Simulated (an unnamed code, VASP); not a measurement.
**Two plane-wave programs on WSe2**

INCAR

```
SYSTEM = WSe2
PREC = Accurate ; ENCUT = 520
EDIFF = 1E-7 ; ISMEAR = 0
SIGMA = 0.05 ; LREAL = .False.
LASPH = .True. ; NELM = 60
ALGO = Normal ; ISIF = 2
LWAVE = .False. ; LCHARG = .False.
GGA = PE ; IVDW = 12
NBANDS = 20
```

KPOINTS

```
regular mesh
0
Gamma
  9 9 4
  0 0 0
```

The input POSCAR:

```
WSe2
1.0
    3.4921195507      0.0000000000      0.0000000000
   -1.7460597753      2.4563272967      0.0000000000
    0.0000000000      0.0000000000      7.4960124464
W Se
1 2
Direct
    0.0000000000      0.0000000000      0.0000000000
    0.3333333333      0.6666666667      0.2405528385
    0.3333333333      0.6666666667      0.7594471615
```

Input for the unnamed code:

```yaml
crystal:
  lattice:
    - [3.4921195507, 0.0, 0.0]
    - [-1.7460597753, 2.4563272967, 0.0]
    - [0.0, 0.0, 7.4960124464]
  atoms:
    - { symbol: W, position: [0.0, 0.0, 0.0] }
    - { symbol: Se, position: [0.3333333333, 0.6666666667, 0.2405528385] }
    - { symbol: Se, position: [0.3333333333, 0.6666666667, 0.7594471615] }
basis:
  ecutwfc: 420
kpoints:
  mp_grid: { grid: [9, 9, 4] }
hamiltonian:
  xc: pbe
  pseudopotentials: { kind: paw, paw: { folder: soft_1 } }
  dispersion: d3bj
scf:
  occupations: { method: gaussian, width: 0.05 }
output:
  forces: true
  stress: true
  eigenvalues: true
```

Change from the starting cell: strain +e along x and -e along y +0.1000, strain +e along z and -e/2 along x and y +0.0700.

Alike in both runs: task single point; functional PBE; dispersion D3(BJ); k mesh 9 × 9 × 4; occupations gaussian, width 0.05 eV; no spin polarisation.

```csv
,VASP,unnamed code
version,VASP 6.6.1,unnamed code
potentials or method,"VASP PAW PBE potentials, release 64 (W_sv, Se)","scalar-relativistic, plane waves, PAW"
plane-wave cutoff (eV),520,420
valence electrons in the cell,26,46
```

```tsv
	VASP	unnamed code	unnamed code less VASP
gap on the k mesh at the Fermi level (eV)	0.34	0.34	-0.001
least direct gap on the mesh (eV)	0.71	0.71	+0.001
pressure (GPa)	4.5	4.2	-0.31
traceless stress, the component that is largest in VASP (GPa)	22.72	22.73	+0.012
rms of the force components (eV/Å)	0.728	0.733	+0.0057
```

Atom by atom the forces differ by 0.022 eV/Å (rms over components). VASP's potentials hold 26 valence electrons a cell and the unnamed code's 46, so a difference there can come from the potentials and not from the codes.

Neither program's run includes spin-orbit coupling.

Run times:

- unnamed code: 23 s of wall time on 1 thread of an Arm Neoverse N1, started by `dft run input.yaml --threads 1 --pin off --max-ram 2048MiB --backend cpu --events-out ev --progress --plain --runs-dir out`.

Each time is that of a single run on a host shared with other jobs, which can slow it. A run may also have computed things that aren't shown. The unnamed code was a development build. These times show the scale of the cost.
